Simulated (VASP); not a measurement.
Write the native input for VASP 6.6.1 that does the following.

```yaml
Task: single point
Functional: r2SCAN
Potentials_or_basis: VASP PAW PBE potentials, release 64 (Ga_d, N)
Cutoff: 520 eV
k_mesh: 12 × 12 × 6
Occupations: gaussian, width 0.05 eV
Spin: no spin polarisation
Dipole_correction: no
Further_INCAR_settings: ALGO = Normal; EDIFF = 1e-07; NBANDS = 26
```

Crystal: GaN.

```
Ga N
1.0
     3.18000    0.00000    0.00000
    -1.59000    2.75396    0.00000
     0.00000    0.00000    5.16600
Ga N
2 2
Direct
  0.31675 0.66667 0.00000
  0.65008 0.33333 0.50000
  0.41588 0.66667 0.37500
  0.74921 0.33333 0.87500
```

This cell differs from its parent crystal: mode 7 (550.3 1/cm) frozen in, largest displacement +0.263 Å.

The input as run:

POSCAR

```
GaN
1.0
    3.1799996605      0.0000000000      0.0000000000
   -1.5899998303      2.7539604900      0.0000000000
    0.0000000000      0.0000000000      5.1660000000
Ga N
2 2
Direct
    0.3167500204      0.6666666667      0.0000000000
    0.6500833537      0.3333333333      0.5000000000
    0.4158805120      0.6666666667      0.3750000000
    0.7492138453      0.3333333333      0.8750000000
```

INCAR.step1

```
SYSTEM = GaN
  PREC = Accurate
  ENCUT = 520
  ISMEAR = 0
  SIGMA = 0.05
  LREAL = .FALSE.
  LASPH = .TRUE.
  NELM = 100
  NBANDS = 26
  GGA = PE
  ALGO = Normal
  EDIFF = 1E-4
  LWAVE = .TRUE.
  LCHARG = .FALSE.
```

INCAR.step2

```
SYSTEM = GaN
  PREC = Accurate
  ENCUT = 520
  EDIFF = 1E-7
  ISMEAR = 0
  SIGMA = 0.05
  LREAL = .FALSE.
  LASPH = .TRUE.
  NELM = 100
  ALGO = Normal
  ISIF = 2
  LWAVE = .FALSE.
  LCHARG = .TRUE.
  METAGGA = R2SCAN
  LMIXTAU = .TRUE.
  LELF = .TRUE.
  LVHAR = .TRUE.
  NBANDS = 26
  ISTART = 1
```

KPOINTS

```
regular mesh
0
G
  12 12 6
  0 0 0
```

Potentials or basis: VASP PAW PBE potentials, release 64 (Ga_d, N).

Launch:

```console
$ cat potpaw_PBE.64/Ga_d/POTCAR potpaw_PBE.64/N/POTCAR > POTCAR
$ cp INCAR.step1 INCAR
$ mpirun -np 1 vasp_std > vasp.out
$ cp INCAR.step2 INCAR
$ mpirun -np 1 vasp_std > vasp.out
```

It gave:

```
Pressure               : 13.3 GPa
Largest force          : 5.628 eV/Å
Band gap on the k mesh : 2.10 eV, direct
```

Caveat: the cell differs from its parent crystal (mode 7 (550.3 1/cm) frozen in, largest displacement +0.263 Å); the PAW data sets were made with another functional, which shifts forces and pressure a little.

Wall time 10 min on 1 thread of Intel Xeon 6975P-C, on a shared host, peak memory 0.35 GiB.
